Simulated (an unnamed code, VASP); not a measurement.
TaN: VASP beside the unnamed code

```
CELL_PARAMETERS angstrom
0.00000 2.13753 2.13753
2.13753 0.00000 2.13753
2.13753 2.13753 0.00000
ATOMIC_POSITIONS crystal
Ta 0.50000 0.50000 0.50000
N 0.00000 0.00000 0.00000
```

Change from the starting cell: mode 4 frozen in at +0.000 Å, equal normal strain along x, y and z -0.0167.

Alike in both runs: task single point; functional LDA; k mesh 18 × 18 × 18; occupations gaussian, width 0.15 eV; no spin polarisation.

|  | VASP | unnamed code |
| --- | --- | --- |
| version | VASP 6.6.1 | unnamed code |
| potentials or method | VASP PAW LDA potentials, release 64 (Ta_sv_GW, N), cutoff 600 eV | scalar-relativistic, plane waves, PAW |
| valence electrons in the cell | 18 | 18 |

|  | VASP | unnamed code | unnamed code less VASP |
| --- | --- | --- | --- |
| gap on the k mesh at the Fermi level (eV) | none | none | - |
| pressure (GPa) | 23.0 | 21.2 | -1.77 |

LDA's correlation is that of Perdew and Zunger in VASP and of Perdew and Wang (1992) in the unnamed code. A gap of «none» marks a metal or a gap that the smearing closes.

Spin-orbit coupling is off throughout.

How long it took:

|  | VASP | unnamed code |
| --- | --- | --- |
| wall time | not given | 3.8 s |
| run on | 1 core | 1 thread |
| processor | Intel Xeon 6975P-C (Granite Rapids) | AMD EPYC 7R43 (Zen 3) |
| launch command | `mpirun -np 1 vasp_std > vasp.out` | `dft run input.yaml --threads 1 --pin off --max-ram 2048MiB --backend cpu --events-out ev --progress --plain --runs-dir out` |

Each time is that of a single run on a host shared with other jobs, which can slow it. A time includes anything else that the run computed. The unnamed code was a development build.
